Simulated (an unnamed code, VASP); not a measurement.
# Si2C3: VASP beside the unnamed code

```
CELL_PARAMETERS angstrom
1.52501 0.88047 6.38938
-1.52501 0.88047 6.38938
0.00000 -1.76094 6.38938
ATOMIC_POSITIONS crystal
Si 0.40888 0.40888 0.40888
Si 0.59112 0.59112 0.59112
C 0.00000 0.00000 0.00000
C 0.22705 0.22705 0.22705
C 0.77295 0.77295 0.77295
```

Change from the starting cell: species swapped into the Bi2Se3 type (R-3m, No. 166).

Alike in both runs: functional PBE; k mesh 6 × 6 × 6; occupations gaussian, width 0.1 eV; no spin polarisation.

The unnamed code relaxed the structure, and its values are those at the end. VASP's run is a single point on that final structure, the one shown.

```csv
,VASP,unnamed code
version,VASP 6.6.1,unnamed code
potentials or method,"VASP PAW PBE potentials, release 64 (Si, C)","scalar-relativistic, plane waves, PAW"
plane-wave cutoff (eV),520,420
valence electrons in the cell,20,20
```

```tsv
	VASP	unnamed code	unnamed code less VASP
gap on the k mesh at the Fermi level (eV)	none	none	-
pressure (GPa)	-0.3	-0.3	-0.01
rms of the force components (eV/Å)	0.008	0.003	-0.0051
```

A gap of «none» marks a metal or a gap that the smearing closes. The functional is the same, so the differences come from potentials, cutoffs and numerics.

The k mesh is coarse, so the values compare programs but aren't converged.

How long it took:

|  | VASP | unnamed code |
| --- | --- | --- |
| wall time | not given | 39 s |
| run on | 1 core | 1 thread |
| processor | Intel Xeon 8259CL | AMD EPYC (Zen 3) |
| launch command | `mpirun -np 1 vasp_std > vasp.out` | `dft run input.yaml --threads 1 --pin off --max-ram 2560MiB --backend cpu --events-out ev --progress --plain --runs-dir out` |

Each time is that of a single run on a shared host, so it is rough. The unnamed code's time covers its whole relaxation, of 10 steps. The unnamed code was a development build.
